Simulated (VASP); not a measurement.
# AlP in VASP: single point with PBE+D3(BJ)

Aim: the single point of AlP with PBE+D3(BJ).

Program: VASP 6.6.1. These are calculated values, not measurements. Logs are shortened: lines on timing, memory, paths and dates and some standing lists are left out, and cuts for length are marked.

## (1) The cell of the first run

The cell holds a slab with vacuum, 4 atoms: a = 3.926 Å, b = 3.926 Å, c = 17.518 Å, α = 90.00°, β = 90.00°, γ = 120.00°.

## (2) Single point, PBE+D3(BJ) (layers slid over each other)

Contents of INCAR:

```
SYSTEM = AlP
  PREC = Accurate
  ENCUT = 400
  EDIFF = 1E-6
  ISMEAR = 0
  SIGMA = 0.05
  LREAL = .False.
  LASPH = .True.
  NELM = 120
  ALGO = Normal
  ISIF = 2
  LWAVE = .False.
  LCHARG = .True.
  LDIPOL = .True.
  IDIPOL = 3
  DIPOL = 0.5 0.5 0.367
  GGA = PE
  IVDW = 12
  LELF = .True.
  LVHAR = .True.
  LVACPOTAV = .True.
  NBANDS = 16
  GGA_COMPAT = .False.
  NELMDL = -8
```

Contents of KPOINTS:

```
regular mesh
0
Gamma
  9 9 1
  0 0 0
```

Contents of POSCAR:

```
AlP
1.0
    3.9263056458      0.0000000000      0.0000000000
   -1.9631528229      3.4002804323      0.0000000000
    0.0000000000      0.0000000000     17.5175017991
Al P
2 2
Direct
    0.3333333333      0.6666666667      0.2573854966
    0.6666666667      1.3333333333      0.4776652456
    0.6666666667      0.3333333333      0.2568859448
    0.3333333333      1.6666666667      0.4771656938
```

Potentials or basis: VASP PAW PBE potentials, release 64 (Al, P).

On the command line:

```bash
> cat potpaw_PBE.64/Al/POTCAR potpaw_PBE.64/P/POTCAR > POTCAR
> mpirun -np 1 vasp_std > vasp.out
```

OUTCAR:

```text
SYSTEM = AlP
   PREC = Accurate
   ENCUT = 400
   EDIFF = 1E-6
   ISMEAR = 0
   LREAL = .False.
   LASPH = .True.
   NELM = 120
   ISIF = 2
   GGA = PE
   IVDW = 12
   NELMDL = -8
 IVDW          = 12

 ion  position               nearest neighbor table
   1  0.333  0.667  0.257-   3 2.27   3 2.27   3 2.27
   2  0.667  0.333  0.478-   4 2.27   4 2.27   4 2.27
   3  0.667  0.333  0.257-   1 2.27   1 2.27   1 2.27
   4  0.333  0.667  0.477-   2 2.27   2 2.27   2 2.27

  LATTYP: Found a hexagonal cell.
 ALAT       =     3.9263056458
 C/A-ratio  =     4.4615736469

  Lattice vectors:

 A1 = (   3.9263056458,   0.0000000000,   0.0000000000)
 A2 = (  -1.9631528229,   3.4002804323,   0.0000000000)
 A3 = (   0.0000000000,   0.0000000000,  17.5175017991)

Analysis of symmetry for initial positions (statically):
=====================================================================
 Subroutine PRICEL returns:
 Original cell was already a primitive cell.

 Routine SETGRP: Setting up the symmetry group for a
 hexagonal supercell.

 Subroutine GETGRP returns: Found  6 space group operations
 (whereof  6 operations were pure point group operations)
 out of a pool of 24 trial point group operations.

The static configuration has the point symmetry C_3v.

Analysis of symmetry for dynamics (positions and initial velocities):
=====================================================================
 Subroutine PRICEL returns:
 Original cell was already a primitive cell.

 Routine SETGRP: Setting up the symmetry group for a
 hexagonal supercell.

 Subroutine GETGRP returns: Found  6 space group operations
 (whereof  6 operations were pure point group operations)
 out of a pool of 24 trial point group operations.

The dynamic configuration has the point symmetry C_3v.

 Subroutine INISYM returns: Found  6 space group operations
 (whereof  6 operations are pure point group operations),
 and found     1 'primitive' translations

----------------------------------------------------------------------------------------

                                     Primitive cell

  volume of cell :     233.8681

  direct lattice vectors                    reciprocal lattice vectors
     3.926305646  0.000000000  0.000000000     0.254692347  0.147046695  0.000000000
    -1.963152823  3.400280432  0.000000000     0.000000000  0.294093390  0.000000000
     0.000000000  0.000000000 17.517501799     0.000000000  0.000000000  0.057085766

  length of vectors
     3.926305646  3.926305646 17.517501799     0.294093390  0.294093390  0.057085766

[... 79 lines left out ...]
   POTIM  = 0.5000    time-step for ionic-motion
   TEBEG  =    0.0;   TEEND  =   0.0 temperature during run
   PSTRESS=    0.0 pullay stress
   NELECT =      16.0000    total number of electrons
   NUPDOWN=      -1.0000    fix difference up-down
   EMIN   =  10.00;   EMAX   =-10.00  energy-range for DOS
   EFERMI =   0.00;   METHOD = LEGACY
   ISMEAR =     0;   SIGMA  =   0.05  broadening in eV -4-tet -1-fermi 0-gaus
   EFERMI_NEDOS =   21; number of points for ismear=-14 and -15
   IALGO  =     38    algorithm
   IMIX   =      4    mixing-type and parameters
     AMIX     =   0.40;   BMIX     =  1.00
     AMIX_MAG =   1.60;   BMIX_MAG =  1.00
  volume/ion in A,a.u.               =      58.47       394.55
  Fermi-wavevector in a.u.,A,eV,Ry     =   0.669563  1.265290  6.099682  0.448314
  Thomas-Fermi vector in A             =   1.744815
   LORBIT       =      0    0 simple, 1 ext, 2 COOP (PROOUT), +10 PAW based schemes
   GGA     = PE    functional components
   LHFCALC =     F    Hartree Fock is set to
   AEXX    =    0.0000 exact exchange contribution
   IVDW    =    12    specifies the selected vdW correction
   LEPSILON=     F    determine dielectric tensor
   LRPA    =     F    only Hartree local field effects (RPA)
 non-spin polarized calculation
 Gauss-broadening in eV      SIGMA  =   0.05
  energy-cutoff  :      400.00
  volume of cell :      233.87
 maximum number of plane-waves:      4281
 NGX is ok and might be reduce to    28
   NGX = 13   NGY = 13   NGZ = 57

 number of electron      16.0000000 magnetization

 dipolmoment           0.000000      0.000000     -0.004010 electrons x Angstroem

 Free energy of the ion-electron system (eV)
  ---------------------------------------------------
  ext. energy  EPLUGINS =         0.00000000
  ---------------------------------------------------
  free energy    TOTEN  =       -18.77704167 eV

  energy without entropy =      -18.77704167  energy(sigma->0) =      -18.77704167

 E-fermi :  -1.6241     XC(G=0):  -4.1432

 val. band max:       -1.8654831507   @ k =   0.3333   0.2222   0.0000
 cond. band min:       0.3600071867   @ k =   0.4444  -0.0000   0.0000
 fundamental gap:      2.2254903374
 Fermi energy:        -1.6240595960

 k-point     1 :       0.0000    0.0000    0.0000
  band No.  band energies     occupation
      1     -12.5908      2.00000
      2     -12.3828      2.00000
      3      -4.4491      2.00000
      4      -3.1046      2.00000
      5      -2.8550      2.00000
      6      -2.8550      2.00000
[... 205 lines left out ...]
      3      -6.9463      2.00000
      4      -6.9163      2.00000
      5      -5.4781      2.00000
      6      -5.2635      2.00000
[... 8 lines left out ...]
     15       4.3722      0.00000
     16       5.0315      0.00000

------------------------ aborting loop because EDIFF is reached ----------------------------------------

 Edisp (eV)   -0.70398

 E8    (eV) :    -0.3003

  FORCE on cell =-STRESS in cart. coord.  units (eV):
  Direction    XX          YY          ZZ          XY          YZ          ZX
  --------------------------------------------------------------------------------------
  -------------------------------------------------------------------------------------
  Total       0.13215     0.13215    -1.18201     0.00000     0.00000    -0.00000
  in kB       0.90530     0.90530    -8.09770     0.00000     0.00000    -0.00000
  external pressure =       -2.10 kB  Pullay stress =        0.00 kB

 VOLUME and BASIS-vectors are now :
 -----------------------------------------------------------------------------
  energy-cutoff  :      400.00
  volume of cell :      233.87
      direct lattice vectors                 reciprocal lattice vectors
     3.926305646  0.000000000  0.000000000     0.254692347  0.147046695  0.000000000
    -1.963152823  3.400280432  0.000000000     0.000000000  0.294093390  0.000000000
     0.000000000  0.000000000 17.517501799     0.000000000  0.000000000  0.057085766

 POSITION                                       TOTAL-FORCE (eV/Angst)
 -----------------------------------------------------------------------------------
     -0.00000      2.26685      4.50875        -0.000000      0.000000      0.274508
      1.96315      1.13343      8.36750         0.000000     -0.000000     -0.274397
      1.96315      1.13343      4.50000        -0.000000      0.000000      0.026626
     -0.00000      2.26685      8.35875         0.000000      0.000000     -0.026737
 -----------------------------------------------------------------------------------
    total drift:                                0.000000      0.000000     -0.000113

  FREE ENERGIE OF THE ION-ELECTRON SYSTEM (eV)
  ---------------------------------------------------
  free  energy   TOTEN  =       -19.4810233364 eV

  energy  without entropy=      -19.4810233364  energy(sigma->0) =      -19.48102334

 vacuum level on the upper side and lower side of the slab         3.458         3.512
```

OSZICAR:

```text
N       E                     dE             d eps       ncg     rms          rms(c)
DAV:   1     0.595922702481E+02    0.59592E+02   -0.42294E+03   384   0.571E+02
DAV:   2    -0.127748576754E+02   -0.72367E+02   -0.66579E+02   544   0.118E+02
DAV:   3    -0.197855031470E+02   -0.70106E+01   -0.69321E+01   568   0.378E+01
[... 15 lines left out ...]
DAV:  19    -0.187769374577E+02   -0.10993E-03   -0.35598E-06   528   0.782E-03    0.963E-03
DAV:  20    -0.187770272512E+02   -0.89793E-04   -0.68892E-06   496   0.825E-03    0.473E-03
DAV:  21    -0.187770377472E+02   -0.10496E-04   -0.59465E-07   440   0.273E-03    0.210E-03
DAV:  22    -0.187770412568E+02   -0.35096E-05   -0.20633E-07   400   0.157E-03    0.276E-04
DAV:  23    -0.187770416691E+02   -0.41230E-06   -0.28016E-08   408   0.647E-04
   1 F= -.19481023E+02 E0= -.19481023E+02  d E =-.313254E-12
```

Run time: 50 s. Hardware: 1 thread of Intel Xeon 8481C, shared host; peak memory 0.29 GiB.

Results:

* Free energy: -19.4810 eV
* Largest force: 0.275 eV/Å
* Band gap on the k mesh: 2.23 eV (least direct gap 2.32 eV)
* Dispersion energy per atom: -0.176 eV

Forces on the atoms (eV/Å):
```
Al   0.000  0.000  0.275
Al   0.000  0.000 -0.274
P    0.000  0.000  0.027
P    0.000  0.000 -0.027
```

Caveat: the cell differs from its parent crystal (layers slid over each other).
